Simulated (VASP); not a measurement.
# AlCr2C (P6_3/mmc) in VASP: single point with LDA

Aim: the single point of AlCr2C with LDA.

All numbers are computed with VASP 6.6.1; they aren't measurements. Logs are shortened: lines on timing, memory, paths and dates and some standing lists are left out, and cuts for length are marked.

## Step 1: The cell of the first run

It takes space group P6_3/mmc (No. 194, hexagonal). Conventional cell: a = 2.792 Å, b = 2.792 Å, c = 12.471 Å, α = 90.00°, β = 90.00°, γ = 120.00°. Within 3.6 Å of Al (site symmetry -6m2) lie 6 Cr at 2.62 Å and 6 Al at 2.79 Å and 6 C at 3.51 Å. Within 2.8 Å of Cr (site symmetry 3m) lie 3 C at 1.93 Å and 3 Al at 2.62 Å and 9 Cr at 2.66 to 2.79 Å. Within 2.6 Å of C (site symmetry -3m) lie 6 Cr at 1.93 Å.

## Step 2: Single point, LDA

INCAR reads:

```
SYSTEM = AlCr2C
  PREC = Accurate
  ENCUT = 600
  EDIFF = 1E-6
  ISMEAR = 0
  SIGMA = 0.1
  LREAL = .FALSE.
  LASPH = .TRUE.
  NELM = 120
  ALGO = Normal
  ISIF = 2
  LWAVE = .FALSE.
  LCHARG = .FALSE.
  NBANDS = 45
  GGA_COMPAT = .FALSE.
```

KPOINTS reads:

```
Automatic mesh
0
G
  15 15 4
  0 0 0
```

POSCAR reads:

```
AlCr2C
1.0
    2.7916512223      0.0000000000      0.0000000000
   -1.3958256112      2.4176408770      0.0000000000
    0.0000000000      0.0000000000     12.4708691996
Al Cr C
2 4 2
Direct
    0.6666666667      0.3333333333      0.2500000000
    0.3333333333      0.6666666667      0.7500000000
    0.3333333333      0.6666666667      0.4153687749
    0.6666666667      0.3333333333      0.9153687749
    0.6666666667      0.3333333333      0.5846312251
    0.3333333333      0.6666666667      0.0846312251
    0.0000000000      0.0000000000      0.5000000000
    0.0000000000      0.0000000000      0.0000000000
```

Potentials or basis: VASP PAW LDA potentials, release 64 (Al, Cr_sv, C).

Command:

```
$ cat potpaw_LDA.64/Al/POTCAR potpaw_LDA.64/Cr_sv/POTCAR potpaw_LDA.64/C/POTCAR > POTCAR
$ mpirun -np 1 vasp_std > vasp.out
```

OUTCAR:

```text
SYSTEM = AlCr2C
   PREC = Accurate
   ENCUT = 600
   EDIFF = 1E-6
   ISMEAR = 0
   LREAL = .FALSE.
   LASPH = .TRUE.
   NELM = 120
   ISIF = 2

 ion  position               nearest neighbor table
   1  0.667  0.333  0.250-   3 2.62   6 2.62   3 2.62   6 2.62   3 2.62   6 2.62
   2  0.333  0.667  0.750-   4 2.62   5 2.62   4 2.62   5 2.62   4 2.62   5 2.62
   3  0.333  0.667  0.415-   7 1.93   7 1.93   7 1.93   1 2.62   1 2.62   1 2.62   5 2.66   5 2.66
                             5 2.66
   4  0.667  0.333  0.915-   8 1.93   8 1.93   8 1.93   2 2.62   2 2.62   2 2.62   6 2.66   6 2.66
                             6 2.66
   5  0.667  0.333  0.585-   7 1.93   7 1.93   7 1.93   2 2.62   2 2.62   2 2.62   3 2.66   3 2.66
                             3 2.66
   6  0.333  0.667  0.085-   8 1.93   8 1.93   8 1.93   1 2.62   1 2.62   1 2.62   4 2.66   4 2.66
                             4 2.66
   7  0.000  0.000  0.500-   3 1.93   5 1.93   5 1.93   3 1.93   5 1.93   3 1.93
   8  0.000  0.000  0.000-   4 1.93   6 1.93   4 1.93   6 1.93   4 1.93   6 1.93

  LATTYP: Found a hexagonal cell.
 ALAT       =     2.7916512223
 C/A-ratio  =     4.4672017407

  Lattice vectors:

 A1 = (   2.7916512223,   0.0000000000,   0.0000000000)
 A2 = (  -1.3958256112,   2.4176408770,   0.0000000000)
 A3 = (   0.0000000000,   0.0000000000,  12.4708691996)

Analysis of symmetry for initial positions (statically):
=====================================================================
 Subroutine PRICEL returns:
 Original cell was already a primitive cell.

 Routine SETGRP: Setting up the symmetry group for a
 hexagonal supercell.

 Subroutine GETGRP returns: Found 24 space group operations
 (whereof 12 operations were pure point group operations)
 out of a pool of 24 trial point group operations.

The static configuration has the point symmetry D_3d.
 The point group associated with its full space group is D_6h.

Analysis of symmetry for dynamics (positions and initial velocities):
=====================================================================
 Subroutine PRICEL returns:
 Original cell was already a primitive cell.

 Routine SETGRP: Setting up the symmetry group for a
 hexagonal supercell.

 Subroutine GETGRP returns: Found 24 space group operations
 (whereof 12 operations were pure point group operations)
 out of a pool of 24 trial point group operations.

The dynamic configuration has the point symmetry D_3d.
 The point group associated with its full space group is D_6h.

 Subroutine INISYM returns: Found 24 space group operations
 (whereof 12 operations are pure point group operations),
 and found     1 'primitive' translations

----------------------------------------------------------------------------------------

                                     Primitive cell

  volume of cell :      84.1685

  direct lattice vectors                    reciprocal lattice vectors
     2.791651222  0.000000000  0.000000000     0.358210937  0.206813181  0.000000000
    -1.395825611  2.417640877  0.000000000     0.000000000  0.413626362  0.000000000
     0.000000000  0.000000000 12.470869200     0.000000000  0.000000000  0.080186873

  length of vectors
     2.791651222  2.791651222 12.470869200     0.413626362  0.413626362  0.080186873

  position of ions in fractional coordinates (direct lattice)
     0.666666667  0.333333333  0.250000000
     0.333333333  0.666666667  0.750000000
     0.333333333  0.666666667  0.415368775
     0.666666667  0.333333333  0.915368775
     0.666666667  0.333333333  0.584631225
     0.333333333  0.666666667  0.084631225
     0.000000000  0.000000000  0.500000000
     0.000000000  0.000000000  0.000000000

  ion indices of the primitive-cell ions
   primitive index   ion index
                 1           1
                 2           2
                 3           3
                 4           4
                 5           5
                 6           6
                 7           7
                 8           8

----------------------------------------------------------------------------------------

 KPOINTS: Automatic mesh

Automatic generation of k-mesh.
 Grid dimensions read from file:
 generate k-points for:   15   15    4

 Generating k-lattice:

  Cartesian coordinates                     Fractional coordinates (reciprocal lattice)
     0.023880729  0.013787545  0.000000000     0.066666667  0.000000000  0.000000000
     0.000000000  0.027575091  0.000000000     0.000000000  0.066666667  0.000000000
     0.000000000  0.000000000  0.020046718     0.000000000  0.000000000  0.250000000

  Length of vectors
     0.027575091  0.027575091  0.020046718

  Shift w.r.t. Gamma in fractional coordinates (k-lattice)
     0.000000000  0.000000000  0.000000000

 Subroutine IBZKPT returns following result:
 ===========================================

 Found     81 irreducible k-points:

 Following reciprocal coordinates:
            Coordinates               Weight
  0.000000  0.000000  0.000000      1.000000
  0.066667  0.000000  0.000000      6.000000
  0.133333  0.000000  0.000000      6.000000
  0.200000  0.000000  0.000000      6.000000
  0.266667  0.000000  0.000000      6.000000
  0.333333  0.000000  0.000000      6.000000
[... 16 lines left out ...]
  0.333333  0.200000  0.000000     12.000000
  0.400000  0.200000  0.000000      6.000000
 [... further k-points ...]
   k-points           NKPTS =     81   k-points in BZ     NKDIM =     81   number of bands    NBANDS=     45
   number of dos      NEDOS =    301   number of ions     NIONS =      8
   total plane-waves  NPLWV =  57600
   dimension x,y,z NGX =    24 NGY =   24 NGZ =  100
   dimension x,y,z NGXF=    48 NGYF=   48 NGZF=  200
   ions per type =               2   4   2
   NGX,Y,Z   is equivalent  to a cutoff of  14.29, 14.29, 13.33 a.u.
   NGXF,Y,Z  is equivalent  to a cutoff of  28.58, 28.58, 26.66 a.u.
 SYSTEM =  AlCr2C
   PREC   = accura    normal or accurate (medium, high low for compatibility)
   ISTART =      0    job   : 0-new  1-cont  2-samecut
   ICHARG =      2    charge: 1-file 2-atom 10-const
   ISPIN  =      1    spin polarized calculation?
   LNONCOLLINEAR =      F non collinear calculations
   LSORBIT =      F    spin-orbit coupling
   LASPH  =      T    aspherical Exc in radial PAW
   ENCUT  =  600.0 eV  44.10 Ry    6.64 a.u.   5.58  5.58 24.91*2*pi/ulx,y,z
   NELM   =    120;   NELMIN=  2; NELMDL= -5     # of ELM steps
   EDIFF  = 0.1E-05   stopping-criterion for ELM
   LREAL  =      F    real-space projection
   EDIFFG = 0.1E-04   stopping-criterion for IOM
   NSW    =      0    number of steps for IOM
   IBRION =     -1    ionic relax: 0-MD 1-quasi-New 2-CG
   NFREE  =      0    steps in history (QN), initial steepest desc. (CG)
   ISIF   =      2    stress and relaxation
   ISYM   =      2    0-nonsym 1-usesym 2-fastsym
   POTIM  = 0.5000    time-step for ionic-motion
   TEBEG  =    0.0;   TEEND  =   0.0 temperature during run
   PSTRESS=    0.0 pullay stress
   NELECT =      70.0000    total number of electrons
   NUPDOWN=      -1.0000    fix difference up-down
   EMIN   =  10.00;   EMAX   =-10.00  energy-range for DOS
   EFERMI =   0.00;   METHOD = LEGACY
   ISMEAR =     0;   SIGMA  =   0.10  broadening in eV -4-tet -1-fermi 0-gaus
   EFERMI_NEDOS =   21; number of points for ismear=-14 and -15
   IALGO  =     38    algorithm
   IMIX   =      4    mixing-type and parameters
     AMIX     =   0.40;   BMIX     =  1.00
     AMIX_MAG =   1.60;   BMIX_MAG =  1.00
  volume/ion in A,a.u.               =      10.52        71.00
  Fermi-wavevector in a.u.,A,eV,Ry     =   1.539540  2.909309 32.248300  2.370183
  Thomas-Fermi vector in A             =   2.645753
   LORBIT       =      0    0 simple, 1 ext, 2 COOP (PROOUT), +10 PAW based schemes
   GGA     = CA    functional components
   LHFCALC =     F    Hartree Fock is set to
   AEXX    =    0.0000 exact exchange contribution
   IVDW    =     0    specifies the selected vdW correction
   LEPSILON=     F    determine dielectric tensor
   LRPA    =     F    only Hartree local field effects (RPA)
 non-spin polarized calculation
 Gauss-broadening in eV      SIGMA  =   0.10
  energy-cutoff  :      600.00
  volume of cell :       84.17
 maximum number of plane-waves:      2870
 NGX is ok and might be reduce to    24
   NGX = 11   NGY = 11   NGZ = 49

 number of electron      70.0000056 magnetization

 Free energy of the ion-electron system (eV)
  ---------------------------------------------------
  ext. energy  EPLUGINS =         0.00000000
  ---------------------------------------------------
  free energy    TOTEN  =       -73.30007765 eV

  energy without entropy =      -73.26934981  energy(sigma->0) =      -73.28471373

 E-fermi :  12.0258     XC(G=0): -13.0128

 val. band max:       12.0254678757   @ k =   0.4000   0.0667   0.5000
 cond. band min:      12.0294403122   @ k =   0.2667   0.2000   0.0000
 fundamental gap:      0.0039724365
 Fermi energy:        12.0257594414

 k-point     1 :       0.0000    0.0000    0.0000
  band No.  band energies     occupation
      1     -59.0374      2.00000
      2     -59.0374      2.00000
      3     -58.9684      2.00000
      4     -58.9683      2.00000
      5     -30.9991      2.00000
      6     -30.9975      2.00000
[... 37 lines left out ...]
     44      15.5856      0.00000
     45      17.3359      0.00000

 k-point     2 :       0.0667    0.0000    0.0000
  band No.  band energies     occupation
      1     -59.0347      2.00000
      2     -59.0347      2.00000
      3     -58.9670      2.00000
      4     -58.9669      2.00000
      5     -30.9957      2.00000
      6     -30.9942      2.00000
[... 37 lines left out ...]
     44      15.7180      0.00000
     45      17.5362      0.00000

 k-point     3 :       0.1333    0.0000    0.0000
  band No.  band energies     occupation
      1     -59.0269      2.00000
      2     -59.0268      2.00000
      3     -58.9631      2.00000
      4     -58.9630      2.00000
      5     -30.9870      2.00000
      6     -30.9855      2.00000
[... 997 lines left out ...]
     44      14.8110      0.00000
     45      15.2850      0.00000

 k-point    24 :       0.4000    0.2000    0.0000
  band No.  band energies     occupation
      1     -58.9582      2.00000
      2     -58.9582      2.00000
      3     -58.9439      2.00000
      4     -58.9439      2.00000
      5     -31.0577      2.00000
      6     -31.0575      2.00000
[... 37 lines left out ...]
     44      14.7311      0.00000
     45      15.4678      0.00000

 [... further k-points ...]

------------------------ aborting loop because EDIFF is reached ----------------------------------------

  FORCE on cell =-STRESS in cart. coord.  units (eV):
  Direction    XX          YY          ZZ          XY          YZ          ZX
  --------------------------------------------------------------------------------------
  -------------------------------------------------------------------------------------
  Total       -0.5193583     -0.5193583     -0.5402507      0.0000000      0.0000000      0.0000000
  in kB       -9.8861677     -9.8861677    -10.2838623      0.0000000      0.0000000      0.0000000
  external PRESSURE =     -10.0187326 kB  Pullay stress =       0.0000000 kB

 VOLUME and BASIS-vectors are now :
 -----------------------------------------------------------------------------
  energy-cutoff  :      600.00
  volume of cell :       84.17
      direct lattice vectors                 reciprocal lattice vectors
     2.791651222  0.000000000  0.000000000     0.358210937  0.206813181  0.000000000
    -1.395825611  2.417640877  0.000000000     0.000000000  0.413626362  0.000000000
     0.000000000  0.000000000 12.470869200     0.000000000  0.000000000  0.080186873

 POSITION                                       TOTAL-FORCE (eV/Angst)
 -----------------------------------------------------------------------------------
      1.39583      0.80588      3.11772        -0.000000     -0.000000      0.000000
     -0.00000      1.61176      9.35315        -0.000000     -0.000000      0.000000
     -0.00000      1.61176      5.18001        -0.000000     -0.000000     -0.039040
      1.39583      0.80588     11.41544         0.000000     -0.000000     -0.039040
      1.39583      0.80588      7.29086         0.000000      0.000000      0.039040
     -0.00000      1.61176      1.05542         0.000000      0.000000      0.039040
      0.00000      0.00000      6.23543        -0.000000     -0.000000      0.000000
      0.00000      0.00000      0.00000        -0.000000     -0.000000      0.000000
 -----------------------------------------------------------------------------------
    total drift:                               -0.000000      0.000000     -0.000000

  FREE ENERGIE OF THE ION-ELECTRON SYSTEM (eV)
  ---------------------------------------------------
  free  energy   TOTEN  =       -73.3000776477 eV

  energy  without entropy=      -73.2693498070  energy(sigma->0) =      -73.28471373
```

Wall time 7.3 min (1 thread of AMD EPYC 7R13 (Zen 3), shared host); peak memory 0.37 GiB.

Results:

| Quantity | Value |
| --- | --- |
| Free energy | -73.3001 eV |
| Pressure | -1.0 GPa |
| Largest force | 0.039 eV/Å |
| Band gap on the k mesh | zero (bands 35 and 36 overlap by 0.89 eV) |

Forces on the atoms (eV/Å):
```
Al   0.000  0.000  0.000
Al   0.000  0.000  0.000
Cr   0.000  0.000 -0.039
Cr   0.000  0.000 -0.039
Cr   0.000  0.000  0.039
Cr   0.000  0.000  0.039
C    0.000  0.000  0.000
C    0.000  0.000  0.000
```

Caveat: the run has no spin polarisation.
